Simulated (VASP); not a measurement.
Here is a VASP 6.6.1 calculation.

File INCAR:

```
SYSTEM = Fe
PREC = Accurate ; ENCUT = 600
EDIFF = 1E-6 ; ISMEAR = -1
SIGMA = 0.27211386245988 ; LREAL = .FALSE.
LASPH = .TRUE. ; NELM = 200
ALGO = Normal ; ISIF = 2
LWAVE = .FALSE. ; LCHARG = .FALSE.
LNONCOLLINEAR = .TRUE. ; MAGMOM = 0 0 2 1.147 0 1.638
LORBIT = 11 ; LMAXMIX = 4
NBANDS = 28 ; GGA_COMPAT = .FALSE.
```

Contents of KPOINTS:

```
Automatic mesh
0
G
  2 2 2
  0 0 0
```

POSCAR

```
Fe
1.0
    2.8660000000      0.0000000000      0.0000000000
    0.0000000000      2.8660000000      0.0000000000
    0.0000000000      0.0000000000      2.8660000000
Fe
2
Direct
    0.0000000000      0.0000000000      0.0000000000
    0.5200000000      0.5000000000      0.5000000000
```

Potentials or basis: VASP PAW LDA potentials, release 64 (Fe).

Command:

```sh
$ cat potpaw_LDA.64/Fe/POTCAR > POTCAR
$ mpirun -np 1 vasp_ncl > vasp.out
```

Q: Predict the net moment.

A: 3.84 μB per cell.

Q: Estimate the largest force.

A: 0.158 eV/Å.

Moments on the atoms (μB; x, y, z):
```
Fe  0.33 0.00 1.83
Fe  0.78 0.00 1.68
```

Caveat: the k points lie up to 1.10 Å⁻¹ apart, too coarse for converged energies and pressures of a metal; so wide a smearing shifts energies and pressures.

Run time: the LDA single point behind this (2 atoms in its input) took 24 s on one MPI rank of Intel Xeon 8481C. The host was shared with other jobs.
